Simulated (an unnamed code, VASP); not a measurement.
## TiGe2: VASP beside the unnamed code

```
CELL_PARAMETERS angstrom
0.00000 4.30898 4.37960
2.51225 0.00000 4.37960
2.51225 4.30898 0.00000
ATOMIC_POSITIONS crystal
Ti 0.75000 0.75000 0.75000
Ti 0.50000 0.50000 0.50000
Ge 0.08263 0.41737 0.08263
Ge 0.16737 0.83263 0.16737
Ge 0.83263 0.16737 0.83263
Ge 0.41737 0.08263 0.41737
```

Alike in both runs: task single point; functional LDA; k mesh 6 × 6 × 6; occupations gaussian, width 0.1 eV; no spin polarisation.

|  | VASP | unnamed code |
| --- | --- | --- |
| version | VASP 6.6.1 | unnamed code |
| potentials or method | VASP PAW LDA potentials, release 64 (Ti_sv, Ge_d) | scalar-relativistic, plane waves, PAW |
| plane-wave cutoff (eV) | 500 | 420 |
| valence electrons in the cell | 80 | 80 |

```csv
,VASP,unnamed code,unnamed code less VASP
gap on the k mesh at the Fermi level (eV),none,none,-
pressure (GPa),-5.5,-5.6,-0.14
"traceless stress, the component that is largest in VASP (GPa)",-0.34,-0.45,-0.114
rms of the force components (eV/Å),0.055,0.056,+0.0004
```

The unnamed code warns that its potentials were made for another functional, while VASP's fit it. LDA's correlation is that of Perdew and Zunger in VASP and of Perdew and Wang (1992) in the unnamed code. Atom by atom the forces differ by 0.000 eV/Å (rms over components). A gap of «none» marks a metal or a gap that the smearing closes.

Time and hardware:

- unnamed code: 4.1 s of wall time on 4 threads of an Arm Neoverse V2, started by `dft run input.yaml --threads 4 --pin off --max-ram 10240MiB --backend cpu --events-out ev --progress --plain --runs-dir out`.

Each time is that of a single run on a host shared with other jobs, which can slow it. A run may also have computed things that aren't shown. The unnamed code was a development build.
